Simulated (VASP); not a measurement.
Input of a VASP 6.6.1 run:

File POSCAR:

```
Ba
1.0
    2.1188488469     -3.6709426365      0.0000000000
    2.1188488469      3.6709426365      0.0000000000
    0.0000000000      0.0000000000      3.8533685459
Ba
1
Direct
    0.0000000000      0.0000000000      0.0000000000
```

Contents of INCAR.step1:

```
  PREC = Accurate
  ENCUT = 520
  ISMEAR = 0
  SIGMA = 0.1
  LREAL = F
  LASPH = T
  NELM = 100
  NBANDS = 11
  GGA = PE
  ALGO = Normal
  EDIFF = 1E-4
  LWAVE = T
  LCHARG = F
```

File INCAR.step2:

```
  PREC = Accurate
  ENCUT = 520
  EDIFF = 1E-7
  ISMEAR = 0
  SIGMA = 0.1
  LREAL = F
  LASPH = T
  NELM = 100
  ALGO = Normal
  ISIF = 2
  LWAVE = F
  LCHARG = T
  METAGGA = R2SCAN
  LMIXTAU = T
  LELF = T
  LVHAR = T
  NBANDS = 11
  ISTART = 1
```

The input KPOINTS:

```
regular mesh
0
Gamma
  12 12 12
```

Potentials or basis: VASP PAW PBE potentials, release 64 (Ba_sv).

The run is started by

```sh
$ cat potpaw_PBE.64/Ba_sv/POTCAR > POTCAR
$ cp INCAR.step1 INCAR
$ mpirun -np 1 vasp_std > vasp.out
$ cp INCAR.step2 INCAR
$ mpirun -np 1 vasp_std > vasp.out
```

**Question.** Predict the pressure.

**Answer.** 0.4 GPa.

**Question.** What does it give for the band gap on the k mesh?

**Answer.** Zero (bands 5 and 6 overlap by 0.64 eV).

Stress tensor (GPa, compression positive):
```
0.36 0.00 0.00
0.00 0.36 0.00
0.00 0.00 0.45
```

Caveat: the PAW data sets were made with another functional, which shifts forces and pressure a little; spin-orbit coupling is left out, which moves the levels of the heavy elements.

The r2SCAN single point behind this took 3.4 min of wall time on one MPI rank of Intel Xeon 6975P-C (Granite Rapids). The host was shared, so the time is rough.
